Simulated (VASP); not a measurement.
## Si2P: single point with PBE

Crystal: Si2P.

```xyz
3
Lattice="3.4984 0.0000 0.0000 0.0000 3.4984 0.0000 0.0000 0.0000 4.8969" Properties=species:S:1:pos:R:3 pbc="T T T"
Si    0.0000    0.0000    3.7072
Si    0.0000    0.0000    1.1897
P     1.7492    1.7492    0.0000
```

The cell was generated, and may not be a known phase.

```yaml
Program: VASP 6.6.1
Task: single point
Functional: PBE
Potentials_or_basis: VASP PAW PBE potentials, release 64 (Si, P)
Cutoff: 520 eV
k_mesh: 6 × 6 × 4
Occupations: gaussian, width 0.1 eV
Spin: no spin polarisation
Dipole_correction: no
Further_INCAR_settings: ALGO = Normal; EDIFF = 1e-07; NBANDS = 14
```

```yaml
Pressure: -6.9 GPa
Largest_force: 0.142 eV/Å
Band_gap_on_the_k_mesh: zero (an odd number of electrons rules out a gap without spin polarisation)
```

Forces on the atoms (eV/Å):
```
Si   0.000  0.000  0.142
Si   0.000  0.000 -0.142
P    0.000  0.000  0.000
```

Stress tensor (GPa, compression positive):
```
-9.14  0.00  0.00
 0.00 -9.14  0.00
 0.00  0.00 -2.31
```

Levels at points of the mesh, in eV from the Fermi level:
```tsv
k point	band 2	band 3	band 4	band 5	band 6	band 7	band 8	band 9	band 10	band 11
(0.00, 0.00, 0.00)	-6.53	-6.34	-2.84	-2.52	-2.52	2.62	2.86	3.93	3.93	4.62
(0.50, 0.00, 0.00)	-10.40	-4.40	-3.87	-3.26	-0.73	-0.33	0.55	1.64	3.62	5.32
(0.50, 0.50, 0.00)	-8.65	-6.09	-6.09	-3.20	-2.09	-1.25	0.32	0.32	1.93	1.93
(0.00, 0.00, 0.50)	-9.21	-3.69	-2.26	-2.26	-1.14	1.42	1.84	1.84	3.14	5.03
(0.50, 0.00, 0.50)	-9.68	-7.65	-4.63	-0.25	1.21	1.72	1.85	2.47	2.75	3.01
(0.50, 0.50, 0.50)	-7.69	-6.46	-5.75	-5.75	-1.96	-1.96	-1.92	3.95	4.33	6.60
```

It took 14 s on 1 thread of AMD EPYC 7R13, on a shared host, peak memory 0.17 GiB.

Caveat: the stress differs along the axes, from -9 to -2 GPa; an odd number of electrons without spin polarisation forces a metal; a magnetic or distorted state may lie lower.
